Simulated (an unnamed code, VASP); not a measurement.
## TiNbTe3 in VASP and in the unnamed code

```xyz
10
Lattice="0.0000 0.0000 6.5749 6.6705 0.0000 0.0000 -3.3353 5.7768 0.0000" Properties=species:S:1:pos:R:3 pbc="T T T"
Ti    3.3353    5.7768    3.2875
Ti    0.0000    0.0000    0.0000
Nb    3.3353    1.9256    6.5749
Nb    0.0000    3.8512    0.0000
Te   -2.2040    3.8175    4.8319
Te    4.4080    0.0000    4.8319
Te    2.2040    3.8175    1.7430
Te    2.2625    0.0000    1.7430
Te    1.1312    1.9594    4.8319
Te    5.5393    1.9594    1.7430
```

Alike in both runs: task single point; functional PBE; k mesh 4 × 6 × 6; occupations gaussian, width 0.2 eV; no spin polarisation.

|  | VASP | unnamed code |
| --- | --- | --- |
| version | VASP 6.6.1 | unnamed code |
| potentials or method | VASP PAW PBE potentials, release 64 (Ti_sv, Nb_sv, Te) | scalar-relativistic, plane waves, PAW |
| plane-wave cutoff (eV) | 500 | 420 |
| valence electrons in the cell | 86 | 146 |

|  | VASP | unnamed code | unnamed code less VASP |
| --- | --- | --- | --- |
| gap on the k mesh at the Fermi level (eV) | none | none | - |
| pressure (GPa) | 0.0 | 0.1 | +0.09 |
| traceless stress, the component that is largest in VASP (GPa) | 0.05 | 0.04 | -0.012 |
| rms of the force components (eV/Å) | 0.001 | 0.003 | +0.0020 |

Atom by atom the forces differ by 0.004 eV/Å (rms over components). A gap of «none» marks a metal or a gap that the smearing closes. The functional is the same, so the differences come from potentials, cutoffs and numerics. VASP's potentials hold 86 valence electrons a cell and the unnamed code's 146, so a difference there can come from the potentials and not from the codes.

Neither program's run includes spin-orbit coupling.

Run times:

- unnamed code: 30 s of wall time on 1 thread of an Intel Xeon Platinum 8488C (Sapphire Rapids), started by `dft run input.yaml --threads 1 --pin off --max-ram 2560MiB --backend cpu --events-out ev --progress --plain --runs-dir out`.

Each time is that of a single run on a shared host, so it is rough. A time includes anything else that the run computed. The unnamed code was a development build.
